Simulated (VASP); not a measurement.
# Co (P6/mmm) in VASP: notebook

Co is run at these levels: RPBE; tasks: single point, relaxation of cell and atoms.

Program: VASP 6.6.1. These are calculated values, not measurements. Logs are shortened: lines on timing, memory, paths and dates and some standing lists are left out, and cuts for length are marked.

## (1) The cell of the first run

It takes space group P6/mmm (No. 191, hexagonal). The conventional cell has a = 4.043 Å, b = 4.043 Å, c = 2.480 Å, α = 90.00°, β = 90.00°, γ = 120.00°. Co (site symmetry 6/mmm) has 14 Co at 2.48 to 2.64 Å within 3.3 Å. Within 3.1 Å of Co (site symmetry -6m2) lie 11 Co at 2.33 to 2.64 Å.

## (2) Single point, RPBE (volume scaled by 1.08)

The input, INCAR:

```
SYSTEM = Co
PREC = Accurate ; ENCUT = 520
EDIFF = 1E-6 ; ISMEAR = -1
SIGMA = 0.1 ; LREAL = .FALSE.
LASPH = .TRUE. ; NELM = 80
ALGO = Normal ; ISIF = 2
LWAVE = .FALSE. ; LCHARG = .FALSE.
GGA = RP ; NBANDS = 20
```

The input, KPOINTS:

```
Automatic mesh
0
G
  12 12 17
  0 0 0
```

The input, POSCAR:

```
Co
1.0
    4.0432630293      0.0000000000      0.0000000000
   -2.0216315147      3.5015684975      0.0000000000
    0.0000000000      0.0000000000      2.4795126352
Co
3
Direct
    0.0000000000      0.0000000000      0.0000000000
    0.3333333333      0.6666666667      0.5000000000
    0.6666666667      0.3333333333      0.5000000000
```

Potentials or basis: VASP PAW PBE potentials, release 64 (Co).

The run is started by

```
> cat potpaw_PBE.64/Co/POTCAR > POTCAR
> mpirun -np 1 vasp_std > vasp.out
```

OUTCAR:

```text
SYSTEM = Co
   PREC = Accurate
   ENCUT = 520
   EDIFF = 1E-6
   ISMEAR = -1
   LREAL = .FALSE.
   LASPH = .TRUE.
   NELM = 80
   ISIF = 2
   GGA = RP

 ion  position               nearest neighbor table
   1  0.000  0.000  0.000-   2 2.64   3 2.64   2 2.64   3 2.64   2 2.64   2 2.64   3 2.64   3 2.64
                             3 2.64   3 2.64   2 2.64   2 2.64
   2  0.333  0.667  0.500-   3 2.33   3 2.33   3 2.33   1 2.64   1 2.64   1 2.64   1 2.64   1 2.64
                             1 2.64
   3  0.667  0.333  0.500-   2 2.33   2 2.33   2 2.33   1 2.64   1 2.64   1 2.64   1 2.64   1 2.64
                             1 2.64

  LATTYP: Found a hexagonal cell.
 ALAT       =     4.0432630293
 C/A-ratio  =     0.6132454449

  Lattice vectors:

 A1 = (   4.0432630293,   0.0000000000,   0.0000000000)
 A2 = (  -2.0216315147,   3.5015684975,   0.0000000000)
 A3 = (   0.0000000000,   0.0000000000,   2.4795126352)

Analysis of symmetry for initial positions (statically):
=====================================================================
 Subroutine PRICEL returns:
 Original cell was already a primitive cell.

 Routine SETGRP: Setting up the symmetry group for a
 hexagonal supercell.

 Subroutine GETGRP returns: Found 24 space group operations
 (whereof 24 operations were pure point group operations)
 out of a pool of 24 trial point group operations.

The static configuration has the point symmetry D_6h.

Analysis of symmetry for dynamics (positions and initial velocities):
=====================================================================
 Subroutine PRICEL returns:
 Original cell was already a primitive cell.

 Routine SETGRP: Setting up the symmetry group for a
 hexagonal supercell.

 Subroutine GETGRP returns: Found 24 space group operations
 (whereof 24 operations were pure point group operations)
 out of a pool of 24 trial point group operations.

The dynamic configuration has the point symmetry D_6h.

 Subroutine INISYM returns: Found 24 space group operations
 (whereof 24 operations are pure point group operations),
 and found     1 'primitive' translations

----------------------------------------------------------------------------------------

                                     Primitive cell

  volume of cell :      35.1044

  direct lattice vectors                    reciprocal lattice vectors
     4.043263029  0.000000000  0.000000000     0.247324993  0.142793151  0.000000000
    -2.021631515  3.501568498  0.000000000     0.000000000  0.285586302  0.000000000
     0.000000000  0.000000000  2.479512635     0.000000000  0.000000000  0.403305063

  length of vectors
     4.043263029  4.043263029  2.479512635     0.285586302  0.285586302  0.403305063

  position of ions in fractional coordinates (direct lattice)
     0.000000000  0.000000000  0.000000000
     0.333333333  0.666666667  0.500000000
     0.666666667  0.333333333  0.500000000

  ion indices of the primitive-cell ions
   primitive index   ion index
                 1           1
                 2           2
                 3           3

----------------------------------------------------------------------------------------

 KPOINTS: Automatic mesh

Automatic generation of k-mesh.
 Grid dimensions read from file:
 generate k-points for:   12   12   17

 Generating k-lattice:

  Cartesian coordinates                     Fractional coordinates (reciprocal lattice)
     0.020610416  0.011899429  0.000000000     0.083333333  0.000000000  0.000000000
     0.000000000  0.023798859  0.000000000     0.000000000  0.083333333  0.000000000
     0.000000000  0.000000000  0.023723827     0.000000000  0.000000000  0.058823529

  Length of vectors
     0.023798859  0.023798859  0.023723827

  Shift w.r.t. Gamma in fractional coordinates (k-lattice)
     0.000000000  0.000000000  0.000000000

 Subroutine IBZKPT returns following result:
 ===========================================

 Found    171 irreducible k-points:

 Following reciprocal coordinates:
            Coordinates               Weight
  0.000000  0.000000  0.000000      1.000000
  0.083333 -0.000000  0.000000      6.000000
  0.166667 -0.000000  0.000000      6.000000
  0.250000 -0.000000  0.000000      6.000000
  0.333333 -0.000000  0.000000      6.000000
  0.416667 -0.000000  0.000000      6.000000
[... 16 lines left out ...]
  0.250000 -0.000000  0.058824     12.000000
  0.333333 -0.000000  0.058824     12.000000
 [... further k-points ...]
   k-points           NKPTS =    171   k-points in BZ     NKDIM =    171   number of bands    NBANDS=     20
   number of dos      NEDOS =    301   number of ions     NIONS =      3
   total plane-waves  NPLWV =  16200
   dimension x,y,z NGX =    30 NGY =   30 NGZ =   18
   dimension x,y,z NGXF=    60 NGYF=   60 NGZF=   36
   ions per type =               3
   NGX,Y,Z   is equivalent  to a cutoff of  12.34, 12.34, 12.07 a.u.
   NGXF,Y,Z  is equivalent  to a cutoff of  24.67, 24.67, 24.14 a.u.
 SYSTEM =  Co
   PREC   = accura    normal or accurate (medium, high low for compatibility)
   ISTART =      0    job   : 0-new  1-cont  2-samecut
   ICHARG =      2    charge: 1-file 2-atom 10-const
   ISPIN  =      1    spin polarized calculation?
   LNONCOLLINEAR =      F non collinear calculations
   LSORBIT =      F    spin-orbit coupling
   LASPH  =      T    aspherical Exc in radial PAW
   ENCUT  =  520.0 eV  38.22 Ry    6.18 a.u.   7.52  7.52  4.61*2*pi/ulx,y,z
   NELM   =     80;   NELMIN=  2; NELMDL= -5     # of ELM steps
   EDIFF  = 0.1E-05   stopping-criterion for ELM
   LREAL  =      F    real-space projection
   EDIFFG = 0.1E-04   stopping-criterion for IOM
   NSW    =      0    number of steps for IOM
   IBRION =     -1    ionic relax: 0-MD 1-quasi-New 2-CG
   NFREE  =      0    steps in history (QN), initial steepest desc. (CG)
   ISIF   =      2    stress and relaxation
   ISYM   =      2    0-nonsym 1-usesym 2-fastsym
   POTIM  = 0.5000    time-step for ionic-motion
   TEBEG  =    0.0;   TEEND  =   0.0 temperature during run
   PSTRESS=    0.0 pullay stress
   NELECT =      27.0000    total number of electrons
   NUPDOWN=      -1.0000    fix difference up-down
   EMIN   =  10.00;   EMAX   =-10.00  energy-range for DOS
   EFERMI =   0.00;   METHOD = LEGACY
   ISMEAR =    -1;   SIGMA  =   0.10  broadening in eV -4-tet -1-fermi 0-gaus
   EFERMI_NEDOS =   21; number of points for ismear=-14 and -15
   IALGO  =     38    algorithm
   IMIX   =      4    mixing-type and parameters
     AMIX     =   0.40;   BMIX     =  1.00
     AMIX_MAG =   1.60;   BMIX_MAG =  1.00
  volume/ion in A,a.u.               =      11.70        78.97
  Fermi-wavevector in a.u.,A,eV,Ry     =   1.499947  2.834488 30.610925  2.249840
  Thomas-Fermi vector in A             =   2.611511
   LORBIT       =      0    0 simple, 1 ext, 2 COOP (PROOUT), +10 PAW based schemes
   GGA     = RP    functional components
   LHFCALC =     F    Hartree Fock is set to
   AEXX    =    0.0000 exact exchange contribution
   IVDW    =     0    specifies the selected vdW correction
   LEPSILON=     F    determine dielectric tensor
   LRPA    =     F    only Hartree local field effects (RPA)
 non-spin polarized calculation
  energy-cutoff  :      520.00
  volume of cell :       35.10
 maximum number of plane-waves:       966
   NGX = 15   NGY = 15   NGZ =  9

 number of electron      27.0000006 magnetization

 Free energy of the ion-electron system (eV)
  ---------------------------------------------------
  ext. energy  EPLUGINS =         0.00000000
  ---------------------------------------------------
  free energy    TOTEN  =       -18.38862526 eV

  energy without entropy =      -18.04671766  energy(sigma->0) =      -18.21767146

 E-fermi :   9.1951     XC(G=0): -12.8556

 val. band max:        9.1935828486   @ k =   0.3333  -0.0000   0.3529
 cond. band min:       9.1952837211   @ k =   0.3333   0.1667   0.1176
 fundamental gap:      0.0017008725
 Fermi energy:         9.1950641377

 k-point     1 :       0.0000    0.0000    0.0000
  band No.  band energies     occupation
      1       0.8950      2.00000
      2       5.6297      2.00000
      3       6.7107      2.00000
      4       6.7107      2.00000
      5       6.7357      2.00000
      6       6.7357      2.00000
[... 12 lines left out ...]
     19      15.6812      0.00000
     20      15.6812      0.00000

 k-point     2 :       0.0833   -0.0000    0.0000
  band No.  band energies     occupation
      1       0.9876      2.00000
      2       5.6362      2.00000
      3       6.4415      2.00000
      4       6.5628      2.00000
      5       6.7684      2.00000
      6       6.9718      2.00000
[... 12 lines left out ...]
     19      16.3586      0.00000
     20      16.9711      0.00000

 k-point     3 :       0.1667   -0.0000    0.0000
  band No.  band energies     occupation
      1       1.2623      2.00000
      2       5.6142      2.00000
      3       6.1376      2.00000
      4       6.4848      2.00000
      5       6.5718      2.00000
      6       7.1737      2.00000
[... 12 lines left out ...]
     19      16.3057      0.00000
     20      18.3506      0.00000

 k-point     4 :       0.2500   -0.0000    0.0000
  band No.  band energies     occupation
      1       1.7093      2.00000
      2       5.4497      2.00000
      3       5.8835      2.00000
      4       6.3617      2.00000
      5       6.4776      2.00000
      6       7.1393      2.00000
[... 12 lines left out ...]
     19      16.1769      0.00000
     20      19.8123      0.00000

 k-point     5 :       0.3333   -0.0000    0.0000
  band No.  band energies     occupation
      1       2.3100      2.00000
      2       5.1660      2.00000
      3       5.4589      2.00000
      4       6.3784      2.00000
      5       6.5240      2.00000
      6       7.0386      2.00000
[... 12 lines left out ...]
     19      16.0871      0.00000
     20      21.3565      0.00000

 k-point     6 :       0.4167   -0.0000    0.0000
  band No.  band energies     occupation
      1       3.0332      2.00000
      2       4.6134      2.00000
      3       5.1424      2.00000
      4       6.5288      2.00000
      5       6.5922      2.00000
      6       6.8906      2.00000
[... 12 lines left out ...]
     19      16.0388      0.00000
     20      22.9822      0.00000

 k-point     7 :       0.5000   -0.0000    0.0000
  band No.  band energies     occupation
      1       3.7775      2.00000
      2       3.8852      2.00000
      3       5.0647      2.00000
      4       6.6280      2.00000
      5       6.7071      2.00000
      6       6.7185      2.00000
[... 12 lines left out ...]
     19      16.0239      0.00000
     20      24.6396      0.00000
[... 277 lines left out ...]
 k-point    20 :       0.0000    0.0000    0.0588
  band No.  band energies     occupation
      1       0.9863      2.00000
      2       5.6814      2.00000
      3       6.6755      2.00000
      4       6.6755      2.00000
      5       6.7038      2.00000
      6       6.7038      2.00000
[... 12 lines left out ...]
     19      15.7664      0.00000
     20      15.7664      0.00000

 k-point    21 :       0.0833   -0.0000    0.0588
  band No.  band energies     occupation
      1       1.0785      2.00000
      2       5.6898      2.00000
      3       6.4280      2.00000
      4       6.5407      2.00000
      5       6.7462      2.00000
      6       6.9217      2.00000
[... 12 lines left out ...]
     19      16.4193      0.00000
     20      17.0568      0.00000

 k-point    22 :       0.1667   -0.0000    0.0588
  band No.  band energies     occupation
      1       1.3519      2.00000
      2       5.6711      2.00000
      3       6.1458      2.00000
      4       6.4711      2.00000
      5       6.5655      2.00000
      6       7.2171      2.00000
[... 12 lines left out ...]
     19      16.3408      0.00000
     20      18.4314      0.00000

 k-point    23 :       0.2500   -0.0000    0.0588
  band No.  band energies     occupation
      1       1.7964      2.00000
      2       5.5034      2.00000
      3       5.9205      2.00000
      4       6.3584      2.00000
      5       6.4699      2.00000
      6       7.1820      2.00000
[... 12 lines left out ...]
     19      16.2007      0.00000
     20      19.8898      0.00000

 k-point    24 :       0.3333   -0.0000    0.0588
  band No.  band energies     occupation
      1       2.3935      2.00000
      2       5.2228      2.00000
      3       5.5035      2.00000
      4       6.3894      2.00000
      5       6.5201      2.00000
      6       7.0789      2.00000
[... 12 lines left out ...]
     19      16.1050      0.00000
     20      21.4319      0.00000

 [... further k-points ...]

------------------------ aborting loop because EDIFF is reached ----------------------------------------

  FORCE on cell =-STRESS in cart. coord.  units (eV):
  Direction    XX          YY          ZZ          XY          YZ          ZX
  --------------------------------------------------------------------------------------
  -------------------------------------------------------------------------------------
  Total       -3.1405615     -3.1405615     -2.9113841      0.0000000      0.0000000      0.0000000
  in kB     -143.3365489   -143.3365489   -132.8767961      0.0000000      0.0000000      0.0000000
  external PRESSURE =    -139.8499646 kB  Pullay stress =       0.0000000 kB

 VOLUME and BASIS-vectors are now :
 -----------------------------------------------------------------------------
  energy-cutoff  :      520.00
  volume of cell :       35.10
      direct lattice vectors                 reciprocal lattice vectors
     4.043263029  0.000000000  0.000000000     0.247324993  0.142793151  0.000000000
    -2.021631515  3.501568498  0.000000000     0.000000000  0.285586302  0.000000000
     0.000000000  0.000000000  2.479512635     0.000000000  0.000000000  0.403305063

 POSITION                                       TOTAL-FORCE (eV/Angst)
 -----------------------------------------------------------------------------------
      0.00000      0.00000      0.00000        -0.000000      0.000000      0.000000
     -0.00000      2.33438      1.23976         0.000000      0.000000      0.000000
      2.02163      1.16719      1.23976         0.000000      0.000000      0.000000
 -----------------------------------------------------------------------------------
    total drift:                               -0.000000      0.000000      0.000000

  FREE ENERGIE OF THE ION-ELECTRON SYSTEM (eV)
  ---------------------------------------------------
  free  energy   TOTEN  =       -18.3886252594 eV

  energy  without entropy=      -18.0467176589  energy(sigma->0) =      -18.21767146
```

It took 46 s on 1 thread of Intel Xeon 6975P-C (Granite Rapids), shared host; peak memory 0.21 GiB.

What came out:

```
Free energy : -18.3886 eV
Pressure    : -14.0 GPa
```

Stress tensor (GPa, compression positive):
```
-14.33   0.00   0.00
  0.00 -14.33   0.00
  0.00   0.00 -13.29
```

Levels at points of the mesh, in eV from the Fermi level:
```csv
k point,band 10,band 11,band 12,band 13,band 14,band 15,band 16,band 17,band 18,band 19
"(0.00, 0.00, 0.00)",-1.30,-0.82,-0.82,-0.78,-0.78,0.37,0.37,6.47,6.47,6.49
"(0.50, 0.00, 0.00)",-0.72,-0.69,-0.15,0.04,0.07,0.08,0.19,0.39,0.43,6.83
```

Caveat: the cell differs from its parent crystal (volume scaled by 1.08); the PAW data sets were made with another functional, which shifts forces and pressure a little; the run has no spin polarisation. Spin polarisation is off, so any magnetic state and its effect on volume and gap are missing.

## (3) Single point, RPBE (volume scaled by 1.12)

The input, INCAR:

```
SYSTEM = Co
  ALGO = Normal
  EDIFF = 1E-7
  ENCUT = 520
  GGA = RP
  ISIF = 2
  ISMEAR = -1
  LASPH = .TRUE.
  LCHARG = .FALSE.
  LREAL = .FALSE.
  LWAVE = .FALSE.
  NBANDS = 20
  NELM = 60
  PREC = Accurate
  SIGMA = 0.1
```

The input, KPOINTS:

```
k-points
0
G
  12 12 17
  0 0 0
```

The input, POSCAR:

```
Co
1.0
    4.0925759750      0.0000000000      0.0000000000
   -2.0462879875      3.5442747613      0.0000000000
    0.0000000000      0.0000000000      2.5097535746
Co
3
Direct
    0.0000000000      0.0000000000      0.0000000000
    0.3333333333      0.6666666667      0.5000000000
    0.6666666667      0.3333333333      0.5000000000
```

Potentials or basis: VASP PAW PBE potentials, release 64 (Co).

The run is started by

```
> cat potpaw_PBE.64/Co/POTCAR > POTCAR
> mpirun -np 1 vasp_std > vasp.out
```

Wall time 78 s (1 thread of Intel Xeon 6975P-C (Granite Rapids), shared host); peak memory 0.21 GiB.

Results (log left out):

```
Free energy : -18.2541 eV
Pressure    : -18.8 GPa
```

Stress tensor (GPa, compression positive):
```
-19.28   0.00   0.00
  0.00 -19.28   0.00
  0.00   0.00 -17.94
```

Levels at points of the mesh, in eV from the Fermi level:
| k point | band 11 | band 12 | band 13 | band 14 | band 15 | band 16 | band 17 | band 18 |
| --- | --- | --- | --- | --- | --- | --- | --- | --- |
| (0.00, 0.00, 0.00) | -0.78 | -0.78 | -0.74 | -0.74 | 0.35 | 0.35 | 6.30 | 6.30 |
| (0.50, 0.00, 0.00) | -0.65 | -0.14 | 0.04 | 0.06 | 0.08 | 0.19 | 0.37 | 0.47 |

Caveat: the cell differs from its parent crystal (volume scaled by 1.12); the PAW data sets were made with another functional, which shifts forces and pressure a little; the run has no spin polarisation.

## (4) Relaxation of cell and atoms, RPBE

This run uses another cell than the first one, of 11.07 Å³/atom, 0.946 times its volume.

The input, INCAR:

```
SYSTEM = Co
  ALGO = Normal
  EDIFF = 1E-6
  EDIFFG = -0.01
  ENCUT = 600
  GGA = RP
  IBRION = 2
  ISIF = 3
  ISMEAR = -1
  LASPH = .True.
  LCHARG = .False.
  LREAL = .False.
  LWAVE = .False.
  NELM = 80
  NSW = 80
  PREC = Accurate
  SIGMA = 0.1
```

The input, KPOINTS:

```
k-points
0
Gamma
  9 9 13
  0 0 0
```

The input, POSCAR:

```
Co
1.0
    3.9701439143      0.0000000000      0.0000000000
   -1.9850719572      3.4382454865      0.0000000000
    0.0000000000      0.0000000000      2.4336982195
Co
3
Direct
    0.0000000000      0.0000000000      0.0000000000
    0.3333333333      0.6666666667      0.5000000000
    0.6666666667      0.3333333333      0.5000000000
```

The run is started by

```
> cat potpaw_PBE.64/Co/POTCAR > POTCAR
> mpirun -np 1 vasp_std > vasp.out
```

Wall time 1.7 min (1 thread of Intel Xeon 6975P-C (Granite Rapids), shared host); peak memory 0.19 GiB.

It converged, with:

```yaml
Free_energy: -18.5156 eV
Relaxed_volume: 10.80 Å³/atom
Relaxed_cell: a = 3.938 Å, b = 3.938 Å, c = 2.414 Å, α = 90.00°, β = 90.00°, γ = 120.00°
Space_group_after_relaxing_to_0.05_Å: P6/mmm (No. 191)
Energy_gained_by_relaxing: 4.4 meV/atom
Ionic_steps: 5
Pressure_after_relaxing: 0.0 GPa
```

The path:
```tsv
step	energy change (eV)	largest force (eV/Å)	pressure (GPa)	volume (Å³)
1	0.0000	0.0000	-4.98	33.22
2	0.0015	0.0000	6.16	31.59
3	-0.0131	0.0000	0.10	32.40
4	-0.0131	0.0000	-0.04	32.42
5	-0.0131	0.0000	-0.01	32.41
```

Final structure:
```
Co
1.0
     3.93775    0.00000    0.00000
    -1.96887    3.41019    0.00000
     0.00000    0.00000    2.41389
Co
3
Cartesian
  1.9689 3.4102 0.0000
  0.0000 2.2735 1.2069
  1.9689 1.1367 1.2069
```

Levels at points of the mesh, in eV from the Fermi level:
```
           k point  band 10  band 11  band 12  band 13  band 14  band 15  band 16  band 17
(0.00, 0.00, 0.00)    -1.47    -0.93    -0.93    -0.89    -0.89     0.42     0.42     6.88
```

Caveat: the PAW data sets were made with another functional, which shifts forces and pressure a little; the run has no spin polarisation.

## (5) The runs side by side

```tsv
task	cell	k mesh	cutoff (eV)	gap on the mesh (eV)	pressure (GPa)
single point	a = 4.043, b = 4.043, c = 2.480 Å, angles 90.0, 90.0, 120.0°, 3 atoms	12 × 12 × 17	520	none	-14.0
single point	a = 4.093, b = 4.093, c = 2.510 Å, angles 90.0, 90.0, 120.0°, 3 atoms	12 × 12 × 17	520	none	-18.8
relaxation of cell and atoms	relaxed from a = 3.970, b = 3.970, c = 2.434 Å, angles 90.0, 90.0, 120.0°, 3 atoms	9 × 9 × 13	600	none	0.0
```

Alike in all rows: level RPBE; potentials or basis VASP PAW PBE potentials, release 64 (Co); no spin polarisation; smearing fermi-dirac 0.1 eV.

Caveats: the PAW data sets were made with another functional, which shifts forces and pressure a little; the run has no spin polarisation.

Absolute energies hang on the potentials; compare differences alone.
